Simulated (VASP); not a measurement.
Set up this calculation in VASP 6.6.1, as the native input.

- Task: single point
- Functional: PBE
- Potentials or basis: VASP PAW PBE potentials, release 64 (Nb_sv, Te, Mo_sv)
- Cutoff: 500 eV
- k mesh: 4 × 4 × 2
- Occupations: gaussian, width 0.2 eV
- Spin: no spin polarisation
- Dipole correction: no
- Further INCAR settings: ALGO = Normal; EDIFF = 1e-06; NBANDS = 42

The structure of Nb3Te2Mo lies in POSCAR:

```
Nb3Te2Mo
1.0
    4.6062028730      0.0000000000      0.0000000000
   -2.3031014365      3.9890887030      0.0000000000
    0.0000000000      0.0000000000      6.6110879494
Nb Te Mo
3 2 1
Direct
    0.6666666667      0.3333333333      0.0000000000
    0.0000000000      0.0000000000      0.5000000000
    0.0000000000      0.0000000000      0.0000000000
    0.3333333333      0.6666666667      0.7479498996
    0.3333333333      0.6666666667      0.2520501004
    0.6666666667      0.3333333333      0.5000000000
```

The cell was generated, and may not be a known phase.

The input as run:

INCAR

```
  ALGO = Normal
  EDIFF = 1E-6
  ENCUT = 500
  GGA = PE
  GGA_COMPAT = F
  ISIF = 2
  ISMEAR = 0
  LASPH = T
  LCHARG = T
  LELF = T
  LREAL = F
  LVHAR = T
  LWAVE = F
  NBANDS = 42
  NELM = 120
  PREC = Accurate
  SIGMA = 0.2
```

KPOINTS

```
k-points
0
Gamma
  4 4 2
```

Potentials or basis: VASP PAW PBE potentials, release 64 (Nb_sv, Te, Mo_sv).

Launch:

```bash
$ cat potpaw_PBE.64/Nb_sv/POTCAR potpaw_PBE.64/Te/POTCAR potpaw_PBE.64/Mo_sv/POTCAR > POTCAR
$ mpirun -np 1 vasp_std > vasp.out
```

It gave:

The pressure is -0.3 GPa. The largest force is 0.004 eV/Å and the band gap on the k mesh is zero (an odd number of electrons rules out a gap without spin polarisation).

Caveat: the k points lie up to 0.48 Å⁻¹ apart, too coarse for converged energies and pressures of a metal; spin-orbit coupling is left out, which moves the levels of the heavy elements.

Run time: 50 s on 1 thread of Intel(R) Xeon(R) Processor (Emerald Rapids), with other jobs on the host, peak memory 0.26 GiB.
